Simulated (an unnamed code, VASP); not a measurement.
## TlSi2: VASP beside the unnamed code

```
CELL_PARAMETERS angstrom
0.00000 3.93910 3.93910
3.93910 0.00000 3.93910
3.93910 3.93910 0.00000
ATOMIC_POSITIONS crystal
Tl 0.00000 0.00000 0.00000
Tl 0.25000 0.25000 0.25000
Si 0.62500 0.62500 0.62500
Si 0.12500 0.62500 0.62500
Si 0.62500 0.62500 0.12500
Si 0.62500 0.12500 0.62500
```

Alike in both runs: functional PBE; k mesh 8 × 8 × 8; occupations gaussian, width 0.1 eV; no spin polarisation.

The unnamed code relaxed the structure, and its values are those at the end. VASP's run is a single point on that final structure, the one shown.

|  | VASP | unnamed code |
| --- | --- | --- |
| version | VASP 6.6.1 | unnamed code |
| potentials or method | VASP PAW PBE potentials, release 64 (Tl_d, Si) | scalar-relativistic, plane waves, PAW |
| plane-wave cutoff (eV) | 520 | 420 |
| valence electrons in the cell | 42 | 42 |

The unnamed code gave:

| Property | Result |
| --- | --- |
| gap on the k mesh at the Fermi level (eV) | none |
| pressure (GPa) | 0.0 |

Q: Which values does VASP return?

A: gap on the k mesh at the Fermi level (eV): none; pressure (GPa): -0.1.

A gap of «none» marks a metal or a gap that the smearing closes.

Neither program's run includes spin-orbit coupling.

Time and hardware:

- unnamed code: 24 s of wall time on 1 thread of an Arm Neoverse V1, started by `dft run input.yaml --threads 1 --pin off --max-ram 2560MiB --backend cpu --events-out ev --progress --plain --runs-dir out`.

Each run was timed once on a host shared with other jobs, which can slow it. The unnamed code's time covers its whole relaxation, of 4 steps. The unnamed code was a development build.
